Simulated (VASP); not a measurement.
# Sr (Fm-3m) in VASP: further runs

Runs on Sr. Level: LDA. Tasks: single point.

Program: VASP 6.6.1. These are calculated values, not measurements. Logs are shortened: lines on timing, memory, paths and dates and some standing lists are left out, and cuts for length are marked.

### 1 The cell of the first run

Symmetry: Fm-3m, No. 225, cubic system. Conventional cell: a = 5.694 Å, b = 5.694 Å, c = 5.694 Å, α = 90.00°, β = 90.00°, γ = 90.00°. Sr (site symmetry m-3m) has 12 Sr at 4.03 Å within 5.3 Å.

### 2 Single point, LDA (46.16 Å³/atom)

Contents of INCAR:

```
PREC = Accurate
ENCUT = 520
EDIFF = 1E-6
ISMEAR = -1
SIGMA = 0.05
LREAL = False
LASPH = True
NELM = 100
ALGO = Normal
ISIF = 2
LWAVE = False
LCHARG = False
NBANDS = 11
```

Contents of KPOINTS:

```
regular mesh
0
Gamma
  13 13 13
```

Contents of POSCAR:

```
Sr
1.0
    0.0000000000      2.8472169528      2.8472169528
    2.8472169528      0.0000000000      2.8472169528
    2.8472169528      2.8472169528      0.0000000000
Sr
1
Direct
    0.0000000000      0.0000000000      0.0000000000
```

Potentials or basis: VASP PAW LDA potentials, release 64 (Sr_sv).

Command:

```sh
> cat potpaw_LDA.64/Sr_sv/POTCAR > POTCAR
> mpirun -np 1 vasp_std > vasp.out
```

OUTCAR:

```text
PREC = Accurate
   ENCUT = 520
   EDIFF = 1E-6
   ISMEAR = -1
   LREAL = False
   LASPH = True
   NELM = 100
   ISIF = 2

 ion  position               nearest neighbor table
   1  0.000  0.000  0.000-

  LATTYP: Found a face centered cubic cell.
 ALAT       =     5.6944339056

  Lattice vectors:

 A1 = (   0.0000000000,   2.8472169528,   2.8472169528)
 A2 = (   2.8472169528,   0.0000000000,   2.8472169528)
 A3 = (   2.8472169528,   2.8472169528,   0.0000000000)

Analysis of symmetry for initial positions (statically):
=====================================================================
 Subroutine PRICEL returns:
 Original cell was already a primitive cell.

 Routine SETGRP: Setting up the symmetry group for a
 face centered cubic supercell.

 Subroutine GETGRP returns: Found 48 space group operations
 (whereof 48 operations were pure point group operations)
 out of a pool of 48 trial point group operations.

The static configuration has the point symmetry O_h .

Analysis of symmetry for dynamics (positions and initial velocities):
=====================================================================
 Subroutine PRICEL returns:
 Original cell was already a primitive cell.

 Routine SETGRP: Setting up the symmetry group for a
 face centered cubic supercell.

 Subroutine GETGRP returns: Found 48 space group operations
 (whereof 48 operations were pure point group operations)
 out of a pool of 48 trial point group operations.

The dynamic configuration has the point symmetry O_h .

 Subroutine INISYM returns: Found 48 space group operations
 (whereof 48 operations are pure point group operations),
 and found     1 'primitive' translations

----------------------------------------------------------------------------------------

                                     Primitive cell

  volume of cell :      46.1628

  direct lattice vectors                    reciprocal lattice vectors
     0.000000000  2.847216953  2.847216953    -0.175610081  0.175610081  0.175610081
     2.847216953  0.000000000  2.847216953     0.175610081 -0.175610081  0.175610081
     2.847216953  2.847216953  0.000000000     0.175610081  0.175610081 -0.175610081

  length of vectors
     4.026572830  4.026572830  4.026572830     0.304165583  0.304165583  0.304165583

  position of ions in fractional coordinates (direct lattice)
     0.000000000  0.000000000  0.000000000

  ion indices of the primitive-cell ions
   primitive index   ion index
                 1           1

----------------------------------------------------------------------------------------

 KPOINTS: regular mesh

Automatic generation of k-mesh.
 Grid dimensions read from file:
 generate k-points for:   13   13   13

 Generating k-lattice:

  Cartesian coordinates                     Fractional coordinates (reciprocal lattice)
    -0.013508468  0.013508468  0.013508468     0.076923077  0.000000000  0.000000000
     0.013508468 -0.013508468  0.013508468     0.000000000  0.076923077  0.000000000
     0.013508468  0.013508468 -0.013508468     0.000000000  0.000000000  0.076923077

  Length of vectors
     0.023397353  0.023397353  0.023397353

  Shift w.r.t. Gamma in fractional coordinates (k-lattice)
     0.000000000  0.000000000  0.000000000

 Subroutine IBZKPT returns following result:
 ===========================================

 Found     84 irreducible k-points:

 Following reciprocal coordinates:
            Coordinates               Weight
  0.000000  0.000000  0.000000      1.000000
  0.076923  0.000000  0.000000      8.000000
  0.153846  0.000000  0.000000      8.000000
  0.230769  0.000000  0.000000      8.000000
  0.307692  0.000000  0.000000      8.000000
  0.384615  0.000000  0.000000      8.000000
[... 16 lines left out ...]
  0.384615  0.153846  0.000000     24.000000
  0.461538  0.153846  0.000000     24.000000
 [... further k-points ...]
   k-points           NKPTS =     84   k-points in BZ     NKDIM =     84   number of bands    NBANDS=     11
   number of dos      NEDOS =    301   number of ions     NIONS =      1
   total plane-waves  NPLWV =  27000
   dimension x,y,z NGX =    30 NGY =   30 NGZ =   30
   dimension x,y,z NGXF=    60 NGYF=   60 NGZF=   60
   ions per type =               1
   NGX,Y,Z   is equivalent  to a cutoff of  12.39, 12.39, 12.39 a.u.
   NGXF,Y,Z  is equivalent  to a cutoff of  24.77, 24.77, 24.77 a.u.
 SYSTEM =  unknown system
   PREC   = accura    normal or accurate (medium, high low for compatibility)
   ISTART =      0    job   : 0-new  1-cont  2-samecut
   ICHARG =      2    charge: 1-file 2-atom 10-const
   ISPIN  =      1    spin polarized calculation?
   LNONCOLLINEAR =      F non collinear calculations
   LSORBIT =      F    spin-orbit coupling
   LASPH  =      T    aspherical Exc in radial PAW
   ENCUT  =  520.0 eV  38.22 Ry    6.18 a.u.   7.49  7.49  7.49*2*pi/ulx,y,z
   NELM   =    100;   NELMIN=  2; NELMDL= -5     # of ELM steps
   EDIFF  = 0.1E-05   stopping-criterion for ELM
   LREAL  =      F    real-space projection
   EDIFFG = 0.1E-04   stopping-criterion for IOM
   NSW    =      0    number of steps for IOM
   IBRION =     -1    ionic relax: 0-MD 1-quasi-New 2-CG
   NFREE  =      0    steps in history (QN), initial steepest desc. (CG)
   ISIF   =      2    stress and relaxation
   ISYM   =      2    0-nonsym 1-usesym 2-fastsym
   POTIM  = 0.5000    time-step for ionic-motion
   TEBEG  =    0.0;   TEEND  =   0.0 temperature during run
   PSTRESS=    0.0 pullay stress
   NELECT =      10.0000    total number of electrons
   NUPDOWN=      -1.0000    fix difference up-down
   EMIN   =  10.00;   EMAX   =-10.00  energy-range for DOS
   EFERMI =   0.00;   METHOD = LEGACY
   ISMEAR =    -1;   SIGMA  =   0.05  broadening in eV -4-tet -1-fermi 0-gaus
   EFERMI_NEDOS =   21; number of points for ismear=-14 and -15
   IALGO  =     38    algorithm
   IMIX   =      4    mixing-type and parameters
     AMIX     =   0.40;   BMIX     =  1.00
     AMIX_MAG =   1.60;   BMIX_MAG =  1.00
  volume/ion in A,a.u.               =      46.16       311.52
  Fermi-wavevector in a.u.,A,eV,Ry     =   0.983205  1.857989 13.152656  0.966693
  Thomas-Fermi vector in A             =   2.114346
   LORBIT       =      0    0 simple, 1 ext, 2 COOP (PROOUT), +10 PAW based schemes
   GGA     = CA    functional components
   LHFCALC =     F    Hartree Fock is set to
   AEXX    =    0.0000 exact exchange contribution
   IVDW    =     0    specifies the selected vdW correction
   LEPSILON=     F    determine dielectric tensor
   LRPA    =     F    only Hartree local field effects (RPA)
 non-spin polarized calculation
  energy-cutoff  :      520.00
  volume of cell :       46.16
 maximum number of plane-waves:      1266
 NGX is ok and might be reduce to    30

 number of electron      10.0000000 magnetization

 Free energy of the ion-electron system (eV)
  ---------------------------------------------------
  ext. energy  EPLUGINS =         0.00000000
  ---------------------------------------------------
  free energy    TOTEN  =        -1.89563676 eV

  energy without entropy =       -1.88774218  energy(sigma->0) =       -1.89168947

 E-fermi :   2.0802     XC(G=0):  -8.1253

 val. band max:        2.0627084461   @ k =  -0.3846   0.3077   0.0000
 cond. band min:       2.1349996047   @ k =  -0.3846   0.3077   0.0769
 fundamental gap:      0.0722911587
 Fermi energy:         2.0802296215

 k-point     1 :       0.0000    0.0000    0.0000
  band No.  band energies     occupation
      1     -34.0814      2.00000
      2     -16.0152      2.00000
      3     -16.0152      2.00000
      4     -16.0152      2.00000
      5      -1.8619      2.00000
      6       4.4791      0.00000
      7       4.4791      0.00000
      8       4.4791      0.00000
      9       6.2414      0.00000
     10       6.2414      0.00000
     11       9.7710      0.00000

 k-point     2 :       0.0769    0.0000    0.0000
  band No.  band energies     occupation
      1     -34.0796      2.00000
      2     -16.0374      2.00000
      3     -16.0181      2.00000
      4     -16.0181      2.00000
      5      -1.7471      2.00000
      6       4.3107      0.00000
      7       4.5348      0.00000
      8       4.5348      0.00000
      9       6.1648      0.00000
     10       6.1648      0.00000
     11      10.0669      0.00000

 k-point     3 :       0.1538    0.0000    0.0000
  band No.  band energies     occupation
      1     -34.0744      2.00000
      2     -16.0983      2.00000
      3     -16.0259      2.00000
      4     -16.0259      2.00000
      5      -1.4158      2.00000
      6       3.9104      0.00000
      7       4.6535      0.00000
      8       4.6535      0.00000
      9       6.0375      0.00000
     10       6.0375      0.00000
     11      10.4705      0.00000

 k-point     4 :       0.2308    0.0000    0.0000
  band No.  band energies     occupation
      1     -34.0671      2.00000
      2     -16.1824      2.00000
      3     -16.0368      2.00000
      4     -16.0368      2.00000
      5      -0.9072      2.00000
      6       3.4482      0.00000
      7       4.6853      0.00000
      8       4.6853      0.00000
      9       6.1063      0.00000
     10       6.1063      0.00000
     11       9.8124      0.00000
[... 239 lines left out ...]
 k-point    22 :       0.3077    0.1538    0.0000
  band No.  band energies     occupation
      1     -34.0597      2.00000
      2     -16.2217      2.00000
      3     -16.0708      2.00000
      4     -16.0690      2.00000
      5      -0.3599      2.00000
      6       3.0987      0.00000
      7       4.2419      0.00000
      8       4.9799      0.00000
      9       5.7066      0.00000
     10       6.8600      0.00000
     11      10.3424      0.00000

 k-point    23 :       0.3846    0.1538    0.0000
  band No.  band energies     occupation
      1     -34.0530      2.00000
      2     -16.2895      2.00000
      3     -16.0867      2.00000
      4     -16.0799      2.00000
      5       0.2568      2.00000
      6       2.7842      0.00000
      7       3.9396      0.00000
      8       4.8740      0.00000
      9       6.3123      0.00000
     10       7.2718      0.00000
     11       9.4646      0.00000

 k-point    24 :       0.4615    0.1538    0.0000
  band No.  band energies     occupation
      1     -34.0480      2.00000
      2     -16.3381      2.00000
      3     -16.1046      2.00000
      4     -16.0831      2.00000
      5       0.8441      2.00000
      6       2.4931      0.00052
      7       3.8039      0.00000
      8       4.7380      0.00000
      9       6.9617      0.00000
     10       7.5717      0.00000
     11       8.6637      0.00000

 [... further k-points ...]

------------------------ aborting loop because EDIFF is reached ----------------------------------------

  FORCE on cell =-STRESS in cart. coord.  units (eV):
  Direction    XX          YY          ZZ          XY          YZ          ZX
  --------------------------------------------------------------------------------------
  -------------------------------------------------------------------------------------
  Total        0.2263036      0.2263036      0.2263036      0.0000000     -0.0000000     -0.0000000
  in kB        7.8543531      7.8543531      7.8543531      0.0000000     -0.0000000     -0.0000000
  external PRESSURE =       7.8543531 kB  Pullay stress =       0.0000000 kB

 VOLUME and BASIS-vectors are now :
 -----------------------------------------------------------------------------
  energy-cutoff  :      520.00
  volume of cell :       46.16
      direct lattice vectors                 reciprocal lattice vectors
     0.000000000  2.847216953  2.847216953    -0.175610081  0.175610081  0.175610081
     2.847216953  0.000000000  2.847216953     0.175610081 -0.175610081  0.175610081
     2.847216953  2.847216953  0.000000000     0.175610081  0.175610081 -0.175610081

 POSITION                                       TOTAL-FORCE (eV/Angst)
 -----------------------------------------------------------------------------------
      0.00000      0.00000      0.00000         0.000000     -0.000000     -0.000000
 -----------------------------------------------------------------------------------
    total drift:                               -0.000000     -0.000000     -0.000000

  FREE ENERGIE OF THE ION-ELECTRON SYSTEM (eV)
  ---------------------------------------------------
  free  energy   TOTEN  =        -1.8956367561 eV

  energy  without entropy=       -1.8877421778  energy(sigma->0) =       -1.89168947
```

Run time: 63 s. Hardware: 1 thread of AMD EPYC, shared host; peak memory 0.14 GiB.

What came out:

```yaml
Free_energy: -1.8956 eV
Pressure: 0.8 GPa
```

Levels at points of the mesh, in eV from the Fermi level:
```
           k point  band 3  band 4  band 5  band 6  band 7  band 8
(0.00, 0.00, 0.00)  -18.10  -18.10   -3.94    2.40    2.40    2.40
```

### 3 Single point, LDA (41.30 Å³/atom)

This run uses another cell than the first one, of 41.30 Å³/atom.

Contents of INCAR:

```
SYSTEM = Sr
PREC = Accurate
ENCUT = 520
EDIFF = 1E-6
ISMEAR = -1
SIGMA = 0.05
LREAL = .FALSE.
LASPH = .TRUE.
NELM = 60
ALGO = Normal
ISIF = 2
LWAVE = .FALSE.
LCHARG = .FALSE.
GGA = CA
NBANDS = 11
```

Contents of KPOINTS:

```
Automatic mesh
0
G
  13 13 13
  0 0 0
```

Contents of POSCAR:

```
Sr
1.0
    0.0000000000      2.7435886718      2.7435886718
    2.7435886718      0.0000000000      2.7435886718
    2.7435886718      2.7435886718      0.0000000000
Sr
1
Direct
    0.0000000000      0.0000000000      0.0000000000
```

Potentials or basis: VASP PAW LDA potentials, release 64 (Sr_sv).

Command:

```sh
> cat potpaw_LDA.64/Sr_sv/POTCAR > POTCAR
> mpirun -np 1 vasp_std > vasp.out
```

It took 16 s on 1 thread of Intel Xeon 8481C, shared host; peak memory 0.17 GiB.

Results (log left out):

```
Free energy : -1.8410 eV
Pressure    : 3.0 GPa
```

Levels at points of the mesh, in eV from the Fermi level:
| k point | band 2 | band 3 | band 4 | band 5 | band 6 | band 7 | band 8 | band 9 |
| --- | --- | --- | --- | --- | --- | --- | --- | --- |
| (0.00, 0.00, 0.00) | -17.83 | -17.83 | -17.83 | -4.05 | 2.54 | 2.54 | 2.54 | 4.52 |

### 4 Single point, LDA (36.44 Å³/atom)

This run uses another cell than the first one, of 36.44 Å³/atom.

Contents of INCAR:

```
PREC = Accurate ; ENCUT = 500
EDIFF = 1E-6 ; ISMEAR = -1
SIGMA = 0.05 ; LREAL = F
LASPH = T ; NELM = 120
ALGO = Normal ; ISIF = 2
LWAVE = F ; LCHARG = F
NBANDS = 11 ; GGA_COMPAT = F
```

Contents of KPOINTS:

```
Automatic mesh
0
Gamma
  13 13 13
```

Contents of POSCAR:

```
Sr
1.0
    0.0000000000      2.6314782224      2.6314782224
    2.6314782224      0.0000000000      2.6314782224
    2.6314782224      2.6314782224      0.0000000000
Sr
1
Direct
    0.0000000000      0.0000000000      0.0000000000
```

Potentials or basis: VASP PAW LDA potentials, release 64 (Sr_sv).

Command:

```sh
> cat potpaw_LDA.64/Sr_sv/POTCAR > POTCAR
> mpirun -np 1 vasp_std > vasp.out
```

OUTCAR:

```text
PREC = Accurate
   ENCUT = 500
   EDIFF = 1E-6
   ISMEAR = -1
   LREAL = F
   LASPH = T
   NELM = 120
   ISIF = 2

 ion  position               nearest neighbor table
   1  0.000  0.000  0.000-

  LATTYP: Found a face centered cubic cell.
 ALAT       =     5.2629564448

  Lattice vectors:

 A1 = (   0.0000000000,   2.6314782224,   2.6314782224)
 A2 = (   2.6314782224,   0.0000000000,   2.6314782224)
 A3 = (   2.6314782224,   2.6314782224,   0.0000000000)

Analysis of symmetry for initial positions (statically):
=====================================================================
 Subroutine PRICEL returns:
 Original cell was already a primitive cell.

 Routine SETGRP: Setting up the symmetry group for a
 face centered cubic supercell.

 Subroutine GETGRP returns: Found 48 space group operations
 (whereof 48 operations were pure point group operations)
 out of a pool of 48 trial point group operations.

The static configuration has the point symmetry O_h .

Analysis of symmetry for dynamics (positions and initial velocities):
[... 162 lines left out ...]

 k-point     1 :       0.0000    0.0000    0.0000
  band No.  band energies     occupation
      1     -32.7241      2.00000
      2     -14.4980      2.00000
      3     -14.4980      2.00000
      4     -14.4980      2.00000
      5      -1.1149      2.00000
      6       5.7217      0.00000
      7       5.7217      0.00000
      8       5.7217      0.00000
      9       7.9878      0.00000
     10       7.9878      0.00000
     11      11.5622      0.00000
[... 309 lines left out ...]
 k-point    24 :       0.4615    0.1538    0.0000
  band No.  band energies     occupation
      1     -32.6314      2.00000
      2     -15.1834      2.00000
      3     -14.6848      2.00000
      4     -14.6367      2.00000
      5       1.9042      2.00000
      6       3.7256      0.00000
      7       4.9380      0.00000
      8       6.0718      0.00000
      9       8.9939      0.00000
     10       9.7323      0.00000
     11      11.4963      0.00000

 [... further k-points ...]

------------------------ aborting loop because EDIFF is reached ----------------------------------------

  FORCE on cell =-STRESS in cart. coord.  units (eV):
  Direction    XX          YY          ZZ          XY          YZ          ZX
  --------------------------------------------------------------------------------------
  -------------------------------------------------------------------------------------
  Total        1.4227164      1.4227164      1.4227164      0.0000000      0.0000000      0.0000000
  in kB       62.5460051     62.5460051     62.5460051      0.0000000      0.0000000      0.0000000
  external PRESSURE =      62.5460051 kB  Pullay stress =       0.0000000 kB

 VOLUME and BASIS-vectors are now :
 -----------------------------------------------------------------------------
  energy-cutoff  :      500.00
  volume of cell :       36.44
      direct lattice vectors                 reciprocal lattice vectors
     0.000000000  2.631478222  2.631478222    -0.190007273  0.190007273  0.190007273
     2.631478222  0.000000000  2.631478222     0.190007273 -0.190007273  0.190007273
     2.631478222  2.631478222  0.000000000     0.190007273  0.190007273 -0.190007273

 POSITION                                       TOTAL-FORCE (eV/Angst)
 -----------------------------------------------------------------------------------
      0.00000      0.00000      0.00000         0.000000      0.000000      0.000000
 -----------------------------------------------------------------------------------
    total drift:                               -0.000000     -0.000000     -0.000000

  FREE ENERGIE OF THE ION-ELECTRON SYSTEM (eV)
  ---------------------------------------------------
  free  energy   TOTEN  =        -1.7043309243 eV

  energy  without entropy=       -1.6956177987  energy(sigma->0) =       -1.69997436
```

OSZICAR:

```text
N       E                     dE             d eps       ncg     rms          rms(c)
DAV:   1     0.343693471388E+02    0.34369E+02   -0.50069E+03  1856   0.807E+02
DAV:   2    -0.385188388193E+00   -0.34755E+02   -0.34023E+02  2190   0.161E+02
DAV:   3    -0.167646508453E+01   -0.12913E+01   -0.12787E+01  2557   0.232E+01
DAV:   4    -0.172413528934E+01   -0.47670E-01   -0.47528E-01  2273   0.406E+00
DAV:   5    -0.172620105389E+01   -0.20658E-02   -0.20653E-02  2652   0.582E-01    0.145E+01
DAV:   6    -0.171206908000E+01    0.14132E-01   -0.76440E-03  2906   0.717E-01    0.847E+00
DAV:   7    -0.170421943925E+01    0.78496E-02   -0.13764E-02  2966   0.911E-01    0.154E-01
DAV:   8    -0.170432383009E+01   -0.10439E-03   -0.14027E-04  2258   0.116E-01    0.377E-02
DAV:   9    -0.170433218297E+01   -0.83529E-05   -0.21827E-05  2832   0.359E-02    0.162E-02
DAV:  10    -0.170433047504E+01    0.17079E-05   -0.55542E-06  2683   0.171E-02    0.786E-03
DAV:  11    -0.170433092432E+01   -0.44929E-06   -0.69293E-07  1279   0.826E-03
   1 F= -.17043309E+01 E0= -.16999744E+01  d E =-.871313E-02
```

Wall time 23 s (1 thread of Intel Xeon 8481C, shared host); peak memory 0.16 GiB.

What came out:

```yaml
Free_energy: -1.7043 eV
Pressure: 6.3 GPa
Band_gap_on_the_k_mesh: zero (bands 5 and 6 overlap by 0.09 eV)
```

Caveat: the cell stands under pressure.

### 5 Overview

```csv
cell,cutoff (eV),pressure (GPa)
"a = 4.027 Å, angles 60.0°, 1 atom",520,0.8
"a = 3.880 Å, angles 60.0°, 1 atom",520,3.0
"a = 3.721 Å, angles 60.0°, 1 atom",500,6.3
```

Alike in all rows: task single point; level LDA; potentials or basis VASP PAW LDA potentials, release 64 (Sr_sv); no spin polarisation; k mesh 13 × 13 × 13; smearing fermi-dirac 0.05 eV.

Caveats: the cell stands under pressure (at least some runs).

Total energies depend on the potentials used, so only differences within one code and one set of settings carry meaning.
